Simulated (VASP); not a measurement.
Write the native input for VASP 6.6.1 that does the following.

- Task: single point
- Functional: PBE
- Potentials or basis: VASP PAW PBE potentials, release 64 (Zn, Bi_d)
- Cutoff: 500 eV
- k mesh: 4 × 4 × 4
- Occupations: gaussian, width 0.1 eV
- Spin: no spin polarisation
- Dipole correction: no
- Further INCAR settings: ALGO = Normal; EDIFF = 1e-06; NBANDS = 36

The structure of ZnBi3 lies in POSCAR:

```
ZnBi3
1.0
    4.8948831063      0.0000000000      0.0000000000
    0.0000000000      4.8948831063      0.0000000000
    0.0000000000      0.0000000000      4.8948831063
Zn Bi
1 3
Direct
    0.0000000000      0.0000000000      0.0000000000
    0.0000000000      0.5000000000      0.5000000000
    0.5000000000      0.0000000000      0.5000000000
    0.5000000000      0.5000000000      0.0000000000
```

The input as run:

INCAR

```
SYSTEM = ZnBi3
ALGO     = Normal         ! electronic algorithm
EDIFF    = 1E-6           ! SCF threshold, eV
ENCUT    = 500            ! plane-wave cutoff, eV
GGA      = PE             ! functional
GGA_COMPAT= .False.      
ISIF     = 2              ! what is computed and relaxed
ISMEAR   = 0              ! smearing method
LASPH    = .True.         ! aspherical terms in the spheres
LCHARG   = .False.        ! write CHGCAR
LREAL    = .False.        ! projectors in reciprocal space
LWAVE    = .False.        ! write WAVECAR
NBANDS   = 36             ! bands
NELM     = 120            ! most SCF steps
PREC     = Accurate       ! precision mode
SIGMA    = 0.1            ! smearing width, eV
```

KPOINTS

```
k-points
0
Gamma
  4 4 4
  0 0 0
```

Potentials or basis: VASP PAW PBE potentials, release 64 (Zn, Bi_d).

The run is started by

```bash
$ cat potpaw_PBE.64/Zn/POTCAR potpaw_PBE.64/Bi_d/POTCAR > POTCAR
$ mpirun -np 1 vasp_std > vasp.out
```

It gave:

| Item | Value |
| --- | --- |
| Pressure | 0.0 GPa |
| Band gap on the k mesh | zero (an odd number of electrons rules out a gap without spin polarisation) |

Caveat: spin-orbit coupling is left out, which moves the levels of the heavy elements.

It took 21 s on 1 thread of Intel Xeon 8481C, on a shared host, peak memory 0.21 GiB.
